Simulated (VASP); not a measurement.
# Cu2O: single point with LDA

Crystal: Cu2O.

```
CELL_PARAMETERS angstrom
0.00000 2.54628 2.54628
2.54628 0.00000 2.54628
2.54628 2.54628 0.00000
ATOMIC_POSITIONS crystal
O 0.00000 0.00000 0.00000
Cu 0.25000 0.25000 0.25000
Cu 0.75000 0.75000 0.75000
```

```json
{
 "Program": "VASP 6.6.1",
 "Task": "single point",
 "Functional": "LDA",
 "Potentials or basis": "VASP PAW LDA potentials, release 64 (O, Cu)",
 "Cutoff": "600 eV",
 "k mesh": "8 × 8 × 8",
 "Occupations": "fermi-dirac, width 0.02 eV",
 "Spin": "no spin polarisation",
 "Dipole correction": "no",
 "Further INCAR settings": "ALGO = Normal; EDIFF = 1e-06; NBANDS = 21"
}
```

The pressure is -7.5 GPa and the band gap on the k mesh is zero (bands 14 and 15 overlap by 0.07 eV).

Levels at points of the mesh, in eV from the Fermi level:
```
           k point  band 10  band 11  band 12  band 13  band 14  band 15  band 16  band 17  band 18  band 19
(0.00, 0.00, 0.00)    -0.91    -0.39    -0.39    -0.03    -0.03    -0.03     7.80     7.80     7.80    14.49
(0.50, 0.00, 0.00)    -1.59    -1.59    -1.26     0.03     0.03     0.85     3.86     9.02     9.02    12.13
(0.50, 0.50, 0.00)    -1.16    -1.16    -0.84    -0.60    -0.43     2.35     5.35     6.33     8.34     8.34
```

Run time: 17 s on 1 thread of AMD EPYC 9R45 96-Core Processor (Zen 5) (shared host), peak memory 0.13 GiB.

Caveat: the cell stands under tension. With open d or f shells a metallic result of LDA can be an artefact of self-interaction; +U or a hybrid may open a gap.
